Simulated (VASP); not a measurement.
# BiO (R3m) in VASP: single point with PBEsol

Aim: the single point of BiO with PBEsol.

All numbers are computed with VASP 6.6.1; they aren't measurements. Logs are shortened: lines on timing, memory, paths and dates and some standing lists are left out, and cuts for length are marked.

### Step 1. The cell of the first run

The structure is trigonal, space group R3m (No. 160). Conventional cell: a = 4.020 Å, b = 4.020 Å, c = 9.367 Å, α = 90.00°, β = 90.00°, γ = 120.00°. Within 3.2 Å of Bi (site symmetry 3m) lie 4 O at 2.42 to 2.44 Å. O (site symmetry 3m) has 4 Bi at 2.42 to 2.44 Å within 3.2 Å.

### Step 2. Single point, PBEsol (strain +0.0050 x Voigt [1, 1, 0, 0, 0, 0])

Input file INCAR:

```
SYSTEM = BiO
  PREC = Accurate
  ENCUT = 520
  EDIFF = 1E-7
  ISMEAR = 0
  SIGMA = 0.15
  LREAL = .False.
  LASPH = .True.
  NELM = 100
  ALGO = Normal
  ISIF = 2
  LWAVE = .False.
  LCHARG = .False.
  GGA = PS
  NBANDS = 18
```

Input file KPOINTS:

```
Automatic mesh
0
Gamma
  15 15 15
  0 0 0
```

Input file POSCAR:

```
BiO
1.0
    2.0098980354      1.1604151718      3.1223286876
   -2.0098980354      1.1604151718      3.1223286876
    0.0000000000     -2.3208303436      3.1223286876
Bi O
1 1
Direct
    0.0072720000      0.0072720000      0.0072720000
    0.2677280000      0.2677280000      0.2677280000
```

Potentials or basis: VASP PAW PBE potentials, release 64 (Bi_d, O).

Launch:

```
cat potpaw_PBE.64/Bi_d/POTCAR potpaw_PBE.64/O/POTCAR > POTCAR
mpirun -np 1 vasp_std > vasp.out
```

OUTCAR:

```text
SYSTEM = BiO
   PREC = Accurate
   ENCUT = 520
   EDIFF = 1E-7
   ISMEAR = 0
   LREAL = .False.
   LASPH = .True.
   NELM = 100
   ISIF = 2
   GGA = PS

 ion  position               nearest neighbor table
   1  0.007  0.007  0.007-   2 2.42   2 2.42   2 2.42   2 2.44
   2  0.268  0.268  0.268-   1 2.42   1 2.42   1 2.42   1 2.44

  LATTYP: Found a trigonal (rhomboedric) cell.
 ALAT       =     3.8903971413
 COS(alpha) =     0.4661857387

  Lattice vectors:

 A1 = (   2.0098980354,   1.1604151718,   3.1223286876)
 A2 = (  -2.0098980354,   1.1604151718,   3.1223286876)
 A3 = (   0.0000000000,  -2.3208303436,   3.1223286876)

Analysis of symmetry for initial positions (statically):
=====================================================================
 Subroutine PRICEL returns:
 Original cell was already a primitive cell.

 Routine SETGRP: Setting up the symmetry group for a
 trigonal (rhombohedral) supercell.

 Subroutine GETGRP returns: Found  6 space group operations
 (whereof  6 operations were pure point group operations)
 out of a pool of 12 trial point group operations.

The static configuration has the point symmetry C_3v.

Analysis of symmetry for dynamics (positions and initial velocities):
=====================================================================
 Subroutine PRICEL returns:
 Original cell was already a primitive cell.

 Routine SETGRP: Setting up the symmetry group for a
 trigonal (rhombohedral) supercell.

 Subroutine GETGRP returns: Found  6 space group operations
 (whereof  6 operations were pure point group operations)
 out of a pool of 12 trial point group operations.

The dynamic configuration has the point symmetry C_3v.

 Subroutine INISYM returns: Found  6 space group operations
 (whereof  6 operations are pure point group operations),
 and found     1 'primitive' translations

----------------------------------------------------------------------------------------

                                     Primitive cell

  volume of cell :      43.6935

  direct lattice vectors                    reciprocal lattice vectors
     2.009898035  1.160415172  3.122328688     0.248768839  0.143626756  0.106757925
    -2.009898035  1.160415172  3.122328688    -0.248768839  0.143626756  0.106757925
     0.000000000 -2.320830344  3.122328688     0.000000000 -0.287253512  0.106757925

  length of vectors
     3.890397141  3.890397141  3.890397141     0.306450379  0.306450379  0.306450379

  position of ions in fractional coordinates (direct lattice)
     0.007272000  0.007272000  0.007272000
     0.267728000  0.267728000  0.267728000

  ion indices of the primitive-cell ions
   primitive index   ion index
                 1           1
                 2           2

----------------------------------------------------------------------------------------

 KPOINTS: Automatic mesh

Automatic generation of k-mesh.
 Grid dimensions read from file:
 generate k-points for:   15   15   15

 Generating k-lattice:

  Cartesian coordinates                     Fractional coordinates (reciprocal lattice)
     0.016584589  0.009575117  0.007117195     0.066666667  0.000000000 -0.000000000
    -0.016584589  0.009575117  0.007117195     0.000000000  0.066666667 -0.000000000
     0.000000000 -0.019150234  0.007117195    -0.000000000 -0.000000000  0.066666667

  Length of vectors
     0.020430025  0.020430025  0.020430025

  Shift w.r.t. Gamma in fractional coordinates (k-lattice)
     0.000000000  0.000000000  0.000000000

 Subroutine IBZKPT returns following result:
 ===========================================

 Found    344 irreducible k-points:

 Following reciprocal coordinates:
            Coordinates               Weight
  0.000000  0.000000  0.000000      1.000000
  0.066667  0.000000 -0.000000      6.000000
  0.133333  0.000000 -0.000000      6.000000
  0.200000 -0.000000  0.000000      6.000000
  0.266667  0.000000 -0.000000      6.000000
  0.333333  0.000000 -0.000000      6.000000
[... 16 lines left out ...]
  0.133333  0.133333 -0.000000      6.000000
  0.200000  0.133333 -0.000000     12.000000
 [... further k-points ...]
   k-points           NKPTS =    344   k-points in BZ     NKDIM =    344   number of bands    NBANDS=     18
   number of dos      NEDOS =    301   number of ions     NIONS =      2
   total plane-waves  NPLWV =  27000
   dimension x,y,z NGX =    30 NGY =   30 NGZ =   30
   dimension x,y,z NGXF=    60 NGYF=   60 NGZF=   60
   ions per type =               1   1
   NGX,Y,Z   is equivalent  to a cutoff of  12.82, 12.82, 12.82 a.u.
   NGXF,Y,Z  is equivalent  to a cutoff of  25.64, 25.64, 25.64 a.u.
 SYSTEM =  BiO
   PREC   = accura    normal or accurate (medium, high low for compatibility)
   ISTART =      0    job   : 0-new  1-cont  2-samecut
   ICHARG =      2    charge: 1-file 2-atom 10-const
   ISPIN  =      1    spin polarized calculation?
   LNONCOLLINEAR =      F non collinear calculations
   LSORBIT =      F    spin-orbit coupling
   LASPH  =      T    aspherical Exc in radial PAW
   ENCUT  =  520.0 eV  38.22 Ry    6.18 a.u.   7.23  7.23  7.23*2*pi/ulx,y,z
   NELM   =    100;   NELMIN=  2; NELMDL= -5     # of ELM steps
   EDIFF  = 0.1E-06   stopping-criterion for ELM
   LREAL  =      F    real-space projection
   EDIFFG = 0.1E-05   stopping-criterion for IOM
   NSW    =      0    number of steps for IOM
   IBRION =     -1    ionic relax: 0-MD 1-quasi-New 2-CG
   NFREE  =      0    steps in history (QN), initial steepest desc. (CG)
   ISIF   =      2    stress and relaxation
   ISYM   =      2    0-nonsym 1-usesym 2-fastsym
   POTIM  = 0.5000    time-step for ionic-motion
   TEBEG  =    0.0;   TEEND  =   0.0 temperature during run
   PSTRESS=    0.0 pullay stress
   NELECT =      21.0000    total number of electrons
   NUPDOWN=      -1.0000    fix difference up-down
   EMIN   =  10.00;   EMAX   =-10.00  energy-range for DOS
   EFERMI =   0.00;   METHOD = LEGACY
   ISMEAR =     0;   SIGMA  =   0.15  broadening in eV -4-tet -1-fermi 0-gaus
   EFERMI_NEDOS =   21; number of points for ismear=-14 and -15
   IALGO  =     38    algorithm
   IMIX   =      4    mixing-type and parameters
     AMIX     =   0.40;   BMIX     =  1.00
     AMIX_MAG =   1.60;   BMIX_MAG =  1.00
  volume/ion in A,a.u.               =      21.85       147.43
  Fermi-wavevector in a.u.,A,eV,Ry     =   1.282357  2.423303 22.373945  1.644439
  Thomas-Fermi vector in A             =   2.414673
   LORBIT       =      0    0 simple, 1 ext, 2 COOP (PROOUT), +10 PAW based schemes
   GGA     = PS    functional components
   LHFCALC =     F    Hartree Fock is set to
   AEXX    =    0.0000 exact exchange contribution
   IVDW    =     0    specifies the selected vdW correction
   LEPSILON=     F    determine dielectric tensor
   LRPA    =     F    only Hartree local field effects (RPA)
 non-spin polarized calculation
 Gauss-broadening in eV      SIGMA  =   0.15
  energy-cutoff  :      520.00
  volume of cell :       43.69
 maximum number of plane-waves:      1196
 NGX is ok and might be reduce to    30
   NGX = 15   NGY = 15   NGZ = 15

 number of electron      21.0000006 magnetization

 Free energy of the ion-electron system (eV)
  ---------------------------------------------------
  ext. energy  EPLUGINS =         0.00000000
  ---------------------------------------------------
  free energy    TOTEN  =       -10.57996626 eV

  energy without entropy =      -10.56213027  energy(sigma->0) =      -10.57104826

 E-fermi :   6.3742     XC(G=0):  -9.9371

 val. band max:        6.3692691214   @ k =   0.2667   0.2000   0.0667
 cond. band min:       6.3759291512   @ k =  -0.2000   0.3333   0.1333
 fundamental gap:      0.0066600298
 Fermi energy:         6.3741521098

 k-point     1 :       0.0000    0.0000    0.0000
  band No.  band energies     occupation
      1     -17.3856      2.00000
      2     -17.3856      2.00000
      3     -17.3663      2.00000
      4     -17.3464      2.00000
      5     -17.3464      2.00000
      6     -13.1191      2.00000
[... 10 lines left out ...]
     17      16.7064      0.00000
     18      18.2458      0.00000

 k-point     2 :       0.0667    0.0000   -0.0000
  band No.  band energies     occupation
      1     -17.3878      2.00000
      2     -17.3844      2.00000
      3     -17.3655      2.00000
      4     -17.3464      2.00000
      5     -17.3461      2.00000
      6     -13.0930      2.00000
[... 10 lines left out ...]
     17      16.5239      0.00000
     18      18.5025      0.00000

 k-point     3 :       0.1333    0.0000   -0.0000
  band No.  band energies     occupation
      1     -17.3947      2.00000
      2     -17.3814      2.00000
      3     -17.3633      2.00000
      4     -17.3463      2.00000
      5     -17.3448      2.00000
      6     -13.0177      2.00000
[... 10 lines left out ...]
     17      16.2473      0.00000
     18      19.0220      0.00000

 k-point     4 :       0.2000   -0.0000    0.0000
  band No.  band energies     occupation
      1     -17.4055      2.00000
      2     -17.3780      2.00000
      3     -17.3615      2.00000
      4     -17.3452      2.00000
      5     -17.3407      2.00000
      6     -12.9027      2.00000
[... 10 lines left out ...]
     17      16.1296      0.00000
     18      19.5183      0.00000

 k-point     5 :       0.2667    0.0000   -0.0000
  band No.  band energies     occupation
      1     -17.4182      2.00000
      2     -17.3756      2.00000
      3     -17.3616      2.00000
      4     -17.3423      2.00000
      5     -17.3334      2.00000
      6     -12.7641      2.00000
[... 10 lines left out ...]
     17      16.4764      0.00000
     18      19.8564      0.00000

 k-point     6 :       0.3333    0.0000   -0.0000
  band No.  band energies     occupation
      1     -17.4304      2.00000
      2     -17.3750      2.00000
      3     -17.3627      2.00000
      4     -17.3379      2.00000
      5     -17.3253      2.00000
      6     -12.6239      2.00000
[... 10 lines left out ...]
     17      16.7645      0.00000
     18      19.9952      0.00000

 k-point     7 :       0.4000   -0.0000    0.0000
  band No.  band energies     occupation
      1     -17.4399      2.00000
      2     -17.3753      2.00000
      3     -17.3640      2.00000
      4     -17.3336      2.00000
      5     -17.3185      2.00000
      6     -12.5085      2.00000
[... 10 lines left out ...]
     17      16.7200      0.00000
     18      19.9844      0.00000

 k-point     8 :       0.4667   -0.0000   -0.0000
  band No.  band energies     occupation
      1     -17.4451      2.00000
      2     -17.3757      2.00000
      3     -17.3647      2.00000
      4     -17.3310      2.00000
      5     -17.3148      2.00000
      6     -12.4428      2.00000
[... 10 lines left out ...]
     17      16.6814      0.00000
     18      19.9312      0.00000
[... 229 lines left out ...]
     17      16.9462      0.00000
     18      19.6550      0.00000

 k-point    20 :      -0.2000    0.0667   -0.0000
  band No.  band energies     occupation
      1     -17.4123      2.00000
      2     -17.3751      2.00000
      3     -17.3600      2.00000
      4     -17.3445      2.00000
      5     -17.3390      2.00000
      6     -12.8404      2.00000
[... 10 lines left out ...]
     17      16.7879      0.00000
     18      19.3781      0.00000

 k-point    21 :      -0.1333    0.0667    0.0000
  band No.  band energies     occupation
      1     -17.4015      2.00000
      2     -17.3783      2.00000
      3     -17.3610      2.00000
      4     -17.3466      2.00000
      5     -17.3433      2.00000
      6     -12.9632      2.00000
[... 10 lines left out ...]
     17      16.8305      0.00000
     18      18.7889      0.00000

 k-point    22 :      -0.0667    0.0667    0.0000
  band No.  band energies     occupation
      1     -17.3930      2.00000
      2     -17.3819      2.00000
      3     -17.3634      2.00000
      4     -17.3468      2.00000
      5     -17.3453      2.00000
      6     -13.0511      2.00000
[... 10 lines left out ...]
     17      16.7802      0.00000
     18      18.3538      0.00000

 k-point    23 :       0.1333    0.1333   -0.0000
  band No.  band energies     occupation
      1     -17.4017      2.00000
      2     -17.3748      2.00000
      3     -17.3614      2.00000
      4     -17.3501      2.00000
      5     -17.3427      2.00000
      6     -12.9814      2.00000
[... 10 lines left out ...]
     17      17.2604      0.00000
     18      18.4650      0.00000

 k-point    24 :       0.2000    0.1333   -0.0000
  band No.  band energies     occupation
      1     -17.4117      2.00000
      2     -17.3704      2.00000
      3     -17.3574      2.00000
      4     -17.3515      2.00000
      5     -17.3398      2.00000
      6     -12.8951      2.00000
[... 10 lines left out ...]
     17      17.4454      0.00000
     18      18.8612      0.00000

 [... further k-points ...]
[... 5 lines left out ...]
  --------------------------------------------------------------------------------------
  -------------------------------------------------------------------------------------
  Total       -1.0214320     -1.0214320     -0.9579655      0.0000000      0.0000000      0.0000000
  in kB      -37.4543933    -37.4543933    -35.1271706      0.0000000      0.0000000      0.0000000
  external PRESSURE =     -36.6786524 kB  Pullay stress =       0.0000000 kB

 VOLUME and BASIS-vectors are now :
 -----------------------------------------------------------------------------
  energy-cutoff  :      520.00
  volume of cell :       43.69
      direct lattice vectors                 reciprocal lattice vectors
     2.009898035  1.160415172  3.122328688     0.248768839  0.143626756  0.106757925
    -2.009898035  1.160415172  3.122328688    -0.248768839  0.143626756  0.106757925
     0.000000000 -2.320830344  3.122328688     0.000000000 -0.287253512  0.106757925

 POSITION                                       TOTAL-FORCE (eV/Angst)
 -----------------------------------------------------------------------------------
      0.00000      0.00000      0.06812         0.000000      0.000000      0.028382
      0.00000      0.00000      2.50780         0.000000     -0.000000     -0.028382
 -----------------------------------------------------------------------------------
    total drift:                                0.000000     -0.000000      0.000342

  FREE ENERGIE OF THE ION-ELECTRON SYSTEM (eV)
  ---------------------------------------------------
  free  energy   TOTEN  =       -10.5799662609 eV

  energy  without entropy=      -10.5621302679  energy(sigma->0) =      -10.57104826
```

Run time: 5 min. Hardware: 1 thread of Intel Xeon Platinum 8259CL at 2.50GHz (Skylake/Cascade Lake), shared host; peak memory 0.37 GiB.

What came out:

```yaml
Free_energy: -10.5800 eV
Pressure: -3.7 GPa
Largest_force: 0.028 eV/Å
```

Forces on the atoms (eV/Å):
```
Bi   0.000  0.000  0.028
O    0.000  0.000 -0.028
```

Caveat: the cell differs from its parent crystal (strain +0.0050 x Voigt [1, 1, 0, 0, 0, 0]); the PAW data sets were made with another functional, which shifts forces and pressure a little; spin-orbit coupling is left out, which moves the levels of the heavy elements; an odd number of electrons without spin polarisation forces a metal; a magnetic or distorted state may lie lower.
